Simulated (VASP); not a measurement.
# Ni2N (P4/mmm) in VASP: further runs, part 2 of 2

VASP 6.6.1.

### 4 Single point, PBE

This run uses another cell than the first one, of 11.76 Å³/atom.

File INCAR:

```
SYSTEM = Ni2N
ALGO = Normal
EDIFF = 1E-7
ENCUT = 520
GGA = PE
ISIF = 2
ISMEAR = 0
LASPH = .True.
LCHARG = .False.
LREAL = .False.
LWAVE = .False.
NBANDS = 20
NELM = 100
PREC = Accurate
SIGMA = 0.1
```

File KPOINTS:

```
k-points
0
Gamma
  14 14 16
  0 0 0
```

File POSCAR:

```
Ni2N
1.0
    3.5801698271      0.0000000000      0.0000000000
    0.0000000000      3.5801698271      0.0000000000
    0.0000000000      0.0000000000      2.7516230379
Ni N
2 1
Direct
    0.0000000000      0.5000000000      0.0000000000
    0.5000000000      0.0000000000      0.0000000000
    0.0000000000      0.0000000000      0.0000000000
```

Potentials or basis: VASP PAW PBE potentials, release 64 (Ni, N).

The run is started by

```
$ cat potpaw_PBE.64/Ni/POTCAR potpaw_PBE.64/N/POTCAR > POTCAR
$ mpirun -np 1 vasp_std > vasp.out
```

OUTCAR:

```text
SYSTEM = Ni2N
   EDIFF = 1E-7
   ENCUT = 520
   GGA = PE
   ISIF = 2
   ISMEAR = 0
   LASPH = .True.
   LREAL = .False.
   NELM = 100
   PREC = Accurate

 ion  position               nearest neighbor table
   1  0.000  0.500  0.000-   3 1.79   3 1.79   2 2.53   2 2.53   2 2.53   2 2.53
   2  0.500  0.000  0.000-   3 1.79   3 1.79   1 2.53   1 2.53   1 2.53   1 2.53
   3  0.000  0.000  0.000-   1 1.79   2 1.79   1 1.79   2 1.79

  LATTYP: Found a simple tetragonal cell.
 ALAT       =     3.5801698271
 C/A-ratio  =     0.7685733277

  Lattice vectors:

 A1 = (   3.5801698271,   0.0000000000,   0.0000000000)
 A2 = (   0.0000000000,   3.5801698271,   0.0000000000)
 A3 = (   0.0000000000,   0.0000000000,   2.7516230379)

Analysis of symmetry for initial positions (statically):
=====================================================================
 Subroutine PRICEL returns:
 Original cell was already a primitive cell.

 Routine SETGRP: Setting up the symmetry group for a
 simple tetragonal supercell.

 Subroutine GETGRP returns: Found 16 space group operations
[... 161 lines left out ...]
  ---------------------------------------------------
  ext. energy  EPLUGINS =         0.00000000
  ---------------------------------------------------
  free energy    TOTEN  =       -18.21032313 eV

  energy without entropy =      -18.19413090  energy(sigma->0) =      -18.20222701

 E-fermi :   6.2355     XC(G=0): -11.6362

 val. band max:        6.2346016373   @ k =   0.2857   0.0714   0.3750
 cond. band min:       6.2360143205   @ k =   0.4286   0.0000   0.3750
 fundamental gap:      0.0014126831
 Fermi energy:         6.2355449415

 k-point     1 :       0.0000    0.0000    0.0000
  band No.  band energies     occupation
      1     -10.5529      2.00000
      2       1.3708      2.00000
      3       1.8283      2.00000
      4       1.8283      2.00000
      5       2.6861      2.00000
      6       3.6035      2.00000
[... 541 lines left out ...]
     19      21.2392      0.00000
     20      22.4499      0.00000

 [... further k-points ...]
[... 5 lines left out ...]
  --------------------------------------------------------------------------------------
  -------------------------------------------------------------------------------------
  Total        0.1333007      0.1333007     -0.0473751      0.0000000     -0.0000000      0.0000000
  in kB        6.0554577      6.0554577     -2.1521122      0.0000000     -0.0000000      0.0000000
  external PRESSURE =       3.3196011 kB  Pullay stress =       0.0000000 kB

 VOLUME and BASIS-vectors are now :
 -----------------------------------------------------------------------------
  energy-cutoff  :      520.00
  volume of cell :       35.27
      direct lattice vectors                 reciprocal lattice vectors
     3.580169827  0.000000000  0.000000000     0.279316359  0.000000000  0.000000000
     0.000000000  3.580169827  0.000000000     0.000000000  0.279316359  0.000000000
     0.000000000  0.000000000  2.751623038     0.000000000  0.000000000  0.363421874

 POSITION                                       TOTAL-FORCE (eV/Angst)
 -----------------------------------------------------------------------------------
      0.00000      1.79008      0.00000         0.000000      0.000000      0.000000
      1.79008      0.00000      0.00000         0.000000      0.000000      0.000000
      0.00000      0.00000      0.00000         0.000000      0.000000      0.000000
 -----------------------------------------------------------------------------------
    total drift:                                0.000000      0.000000     -0.000000

  FREE ENERGIE OF THE ION-ELECTRON SYSTEM (eV)
  ---------------------------------------------------
  free  energy   TOTEN  =       -18.2103231349 eV

  energy  without entropy=      -18.1941308951  energy(sigma->0) =      -18.20222701
```

OSZICAR:

```text
N       E                     dE             d eps       ncg     rms          rms(c)
DAV:   1     0.147147479855E+03    0.14715E+03   -0.11704E+04 13048   0.160E+03
DAV:   2    -0.975891687638E+01   -0.15691E+03   -0.14641E+03 13284   0.292E+02
DAV:   3    -0.228203234892E+02   -0.13061E+02   -0.12618E+02 14420   0.960E+01
DAV:   4    -0.230997303884E+02   -0.27941E+00   -0.27854E+00 14472   0.146E+01
DAV:   5    -0.231048366149E+02   -0.51062E-02   -0.51057E-02 14804   0.192E+00    0.229E+01
DAV:   6    -0.244477544264E+02   -0.13429E+01   -0.41273E+01 16360   0.122E+02    0.245E+01
DAV:   7    -0.182264956505E+02    0.62213E+01   -0.19732E+01 14960   0.820E+01    0.592E+00
DAV:   8    -0.182208098715E+02    0.56858E-02   -0.10957E+00 14116   0.898E+00    0.206E+00
DAV:   9    -0.182109348096E+02    0.98751E-02   -0.36115E-02 19924   0.231E+00    0.467E-01
DAV:  10    -0.182103383763E+02    0.59643E-03   -0.39752E-03 15160   0.721E-01    0.247E-01
DAV:  11    -0.182103740591E+02   -0.35683E-04   -0.64791E-04 15772   0.223E-01    0.930E-02
DAV:  12    -0.182103270633E+02    0.46996E-04   -0.11885E-04 16948   0.145E-01    0.309E-02
DAV:  13    -0.182103274562E+02   -0.39295E-06   -0.29888E-05 19764   0.101E-01    0.193E-02
DAV:  14    -0.182103234314E+02    0.40248E-05   -0.69600E-06 19660   0.471E-02    0.257E-03
DAV:  15    -0.182103231956E+02    0.23585E-06   -0.69208E-07 14300   0.677E-03    0.110E-03
DAV:  16    -0.182103231349E+02    0.60705E-07   -0.32826E-08  7928   0.260E-03
   1 F= -.18210323E+02 E0= -.18202227E+02  d E =-.161922E-01
```

stdout:

```text
POSCAR found type information on POSCAR NiN
 POSCAR found :  2 types and       3 ions
 scaLAPACK will be used
 LDA part: xc-table for (Slater+PW92), standard interpolation
 POSCAR, INCAR and KPOINTS ok, starting setup
 FFT: planning ... GRIDC
 FFT: planning ... GRID_SOFT
 FFT: planning ... GRID
 WAVECAR not read
 entering main loop
```

Run time: 84 s. Hardware: 1 thread of Intel Xeon 6975P-C (Granite Rapids), shared host; peak memory 0.3 GiB.

Results:

```yaml
Free_energy: -18.2103 eV
Pressure: 0.3 GPa
Band_gap_on_the_k_mesh: zero (an odd number of electrons rules out a gap without spin polarisation)
```

Caveat: the run has no spin polarisation. Spin polarisation is off, so any magnetic state and its effect on volume and gap are missing.
